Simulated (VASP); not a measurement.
HoAuF4:

```
CELL_PARAMETERS angstrom
4.27582 0.00645 0.26588
-0.01083 4.27358 0.30181
-1.36177 -1.53856 7.87968
ATOMIC_POSITIONS crystal
Ho 0.50000 0.00000 0.00000
Au 0.50000 0.00000 0.50000
F 0.00000 0.00000 0.00000
F 0.50000 0.50000 0.00000
F 0.55664 0.06338 0.26628
F 0.44336 0.93662 0.73372
```

- Program: VASP 6.6.1
- Task: relaxation of shape and atoms at fixed volume
- Functional: PBE
- Potentials or basis: VASP PAW PBE potentials, release 64 (Ho_3, Au, F), 4f in core
- Cutoff: 600 eV
- k mesh: 6 × 6 × 4
- Occupations: gaussian, width 0.02 eV
- Spin: no spin polarisation

At the start: pressure 2.3 GPa; volume 24.59 Å³/atom.

Q: Where does the relaxation end?

A: Over 28 steps the energy falls by 7.4 meV/atom; space group C2/m (No. 12, to 0.1 Å) before, P-1 (No. 2, to 0.1 Å).

Step by step:
```csv
step,energy change (eV),largest force (eV/Å),pressure (GPa),volume (Å³)
1,0.0000,0.1401,2.28,147.52
2,-0.0050,0.0856,1.96,147.52
3,-0.0050,0.0897,1.99,147.52
4,-0.0074,0.0755,1.93,147.52
5,-0.0133,0.1352,1.75,147.52
6,-0.0201,0.3273,1.36,147.52
7,-0.0174,0.5934,0.41,147.52
8,-0.0222,0.4173,1.05,147.52
9,-0.0233,0.3985,1.01,147.52
10,-0.0261,0.3431,0.88,147.52
11,-0.0302,0.2316,0.60,147.52
12,-0.0303,0.0808,0.03,147.52
13,-0.0317,0.1286,0.33,147.52
14,-0.0324,0.1211,0.35,147.52
15,-0.0338,0.1054,0.44,147.52
16,-0.0348,0.1169,0.58,147.52
17,-0.0356,0.1129,0.58,147.52
18,-0.0375,0.1024,0.59,147.52
19,-0.0395,0.0890,0.63,147.52
20,-0.0396,0.0876,0.62,147.52
21,-0.0401,0.0460,0.63,147.52
22,-0.0402,0.0567,0.63,147.52
23,-0.0407,0.0515,0.59,147.52
24,-0.0420,0.0363,0.46,147.52
25,-0.0433,0.0249,0.21,147.52
26,-0.0439,0.0225,0.17,147.52
27,-0.0446,0.0157,0.05,147.52
28,-0.0447,0.0060,0.03,147.52
```

Final structure:
```cif
data_structure
_symmetry_space_group_name_H-M 'P 1'
_symmetry_Int_Tables_number 1
_cell_length_a 4.3436
_cell_length_b 4.3413
_cell_length_c 8.0846
_cell_angle_alpha 100.828
_cell_angle_beta 99.716
_cell_angle_gamma 89.857
_cell_volume 147.52
loop_
_atom_site_label
_atom_site_type_symbol
_atom_site_fract_x
_atom_site_fract_y
_atom_site_fract_z
_atom_site_occupancy
Ho1 Ho 0.50000 0.00000 0.00000 1
Au1 Au 0.50000 0.00000 0.50000 1
F1 F 0.00000 0.00000 0.00000 1
F2 F 0.50000 0.50000 0.00000 1
F3 F 0.58922 0.09912 0.27815 1
F4 F 0.41078 0.90088 0.72185 1
```

Cost: the PBE cell relaxation behind this (6 atoms in its input) took 78 min of wall time on one MPI rank of Intel Xeon Platinum 8488C (Sapphire Rapids). Launch command: `mpirun -np 1 vasp_std > vasp.out`. The host was shared, so the time is rough.
